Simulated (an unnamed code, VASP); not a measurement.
**One calculation of Ag, two programs**

The input INCAR:

```
SYSTEM = Ag
ALGO = Normal
EDIFF = 1E-6
ENCUT = 520
GGA = PE
ISIF = 2
ISMEAR = -1
LASPH = .TRUE.
LCHARG = .FALSE.
LREAL = .FALSE.
LWAVE = .FALSE.
NBANDS = 18
NELM = 100
PREC = Accurate
SIGMA = 0.05
```

File KPOINTS:

```
k-points
0
G
  14 14 8
  0 0 0
```

The input POSCAR:

```
Ag
1.0
    2.9447588696      0.0000000000      0.0000000000
   -1.4723794348      2.5502359891      0.0000000000
    0.0000000000      0.0000000000      4.7421000000
Ag
2
Direct
    0.3333333333      0.6666666667      0.2500000000
    0.6666666667      0.3333333333      0.7500000000
```

Input for the unnamed code:

```yaml
crystal:
  lattice:
    - [2.9447588696, 0.0, 0.0]
    - [-1.4723794348, 2.5502359891, 0.0]
    - [0.0, 0.0, 4.7421]
  atoms:
    - { symbol: Ag, position: [0.3333333333, 0.6666666667, 0.25] }
    - { symbol: Ag, position: [0.6666666667, 0.3333333333, 0.75] }
kpoints:
  mp_grid: { grid: [14, 14, 8] }
scf:
  occupations: { method: fermi_dirac, width: 0.05 }
hamiltonian:
  xc: pbe
  pseudopotentials: { kind: all_electron, lapw: { basis_error: 0.00025 } }
output:
  forces: true
  stress: true
  eigenvalues: true
```

Change from the starting cell: z stretched by -1 % at fixed volume.

Alike in both runs: task single point; functional PBE; k mesh 14 × 14 × 8; occupations fermi-dirac, width 0.05 eV; no spin polarisation.

|  | VASP | unnamed code |
| --- | --- | --- |
| version | VASP 6.6.1 | unnamed code |
| potentials or method | VASP PAW PBE potentials, release 64 (Ag), cutoff 520 eV | all-electron LAPW, scalar-relativistic |

```csv
,VASP,unnamed code,unnamed code less VASP
pressure (GPa),0.4,0.5,+0.12
"traceless stress, the component that is largest in VASP (GPa)",0.66,0.67,+0.010
```

The unnamed code ran all-electron here, and VASP with PAW potentials.

Time and hardware:

|  | unnamed code | VASP |
| --- | --- | --- |
| wall time | 16 s | not given |
| run on | 1 thread | 1 core |
| processor | Intel Xeon 6975P-C (Granite Rapids) | Intel Xeon 6975P-C (Granite Rapids) |
| launch command | `dft run input.yaml --threads 1 --pin off --max-ram 2048MiB --backend cpu --events-out ev --progress --plain --runs-dir out` | `mpirun -np 1 vasp_std > vasp.out` |

Each time is that of a single run on a host shared with other jobs, which can slow it. A time includes anything else that the run computed. The unnamed code was a development build.
